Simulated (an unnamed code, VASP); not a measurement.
**Si in VASP and in the unnamed code**

File POSCAR:

```
Si
1.0
    3.9057500000      0.0000000000      0.0000000000
   -1.9528700000      3.3824800000      0.0000000000
    0.0000000000      0.0000000000      4.1166600000
Si
3
Direct
    0.0000000000      0.5000000000      0.3333300000
    0.5000000000      0.5000000000      0.6666700000
    0.5000000000      0.0000000000      0.0000000000
```

File INCAR.step1:

```
PREC = Accurate
ENCUT = 520
EDIFF = 1E-5
ISMEAR = -1
SIGMA = 0.05
LREAL = False
LASPH = True
NELM = 60
ALGO = Normal
ISIF = 2
LWAVE = True
LCHARG = False
GGA = PE
NBANDS = 13
```

INCAR.step2

```
PREC = Accurate
ENCUT = 520
EDIFF = 1E-7
ISMEAR = -1
SIGMA = 0.05
LREAL = False
LASPH = True
NELM = 60
ALGO = Normal
ISIF = 2
LWAVE = False
LCHARG = False
GGA = PE
LHFCALC = True
AEXX = 0.25
HFSCREEN = 0.6
PRECFOCK = Normal
ISTART = 1
NBANDS = 13
```

KPOINTS

```
regular mesh
0
Gamma
  4 4 4
```

File input:

```
crystal:
  lattice:
    - [3.90575, 0.0, 0.0]
    - [-1.95287, 3.38248, 0.0]
    - [0.0, 0.0, 4.11666]
  atoms:
    - { symbol: Si, position: [0.0, 0.5, 0.33333] }
    - { symbol: Si, position: [0.5, 0.5, 0.66667] }
    - { symbol: Si, position: [0.5, 0.0, 0.0] }
hamiltonian:
  xc: { exchange: pbe, correlation: pbe, exx: { coeff: 0.25, omega: 0.6 } }
  pseudopotentials: { kind: paw }
kpoints:
  mp_grid: { grid: [4, 4, 4] }
scf:
  occupations: { method: fermi_dirac, width: 0.05 }
output:
  forces: true
  stress: true
  eigenvalues: true
```

Alike in both runs: task single point; functional PBE-based screened hybrid with a share of 0.25 of exact exchange and HFSCREEN = 0.6; k mesh 4 × 4 × 4; occupations fermi-dirac, width 0.05 eV; no spin polarisation.

|  | VASP | unnamed code |
| --- | --- | --- |
| version | VASP 6.6.1 | unnamed code |
| potentials or method | VASP PAW PBE potentials, release 64 (Si) | unnamed-code PAW |
| plane-wave cutoff (eV) | 520 | 420 |
| valence electrons in the cell | 12 | 12 |

VASP gave:

* gap on the k mesh at the Fermi level (eV): none
* pressure (GPa): -1.5
* traceless stress, the component that is largest in VASP (GPa): -1.35

Task: Which values does the unnamed code return?

Result: gap on the k mesh at the Fermi level (eV): none; pressure (GPa): -1.2; traceless stress, the component that is largest in VASP (GPa): -1.37.

VASP's potentials were made for PBE, not for PBE-based screened hybrid. A gap of «none» marks a metal or a gap that the smearing closes.

The k mesh is coarse, so the values compare programs but aren't converged.

How long it took:

- unnamed code: 7.1 s of wall time on 1 NVIDIA H100 GPU, with 2 threads of an AMD EPYC 7R13 (Zen 3).

Each time is that of a single run on a host shared with other jobs, which can slow it. A run may also have computed things that aren't shown. The unnamed code was a development build.
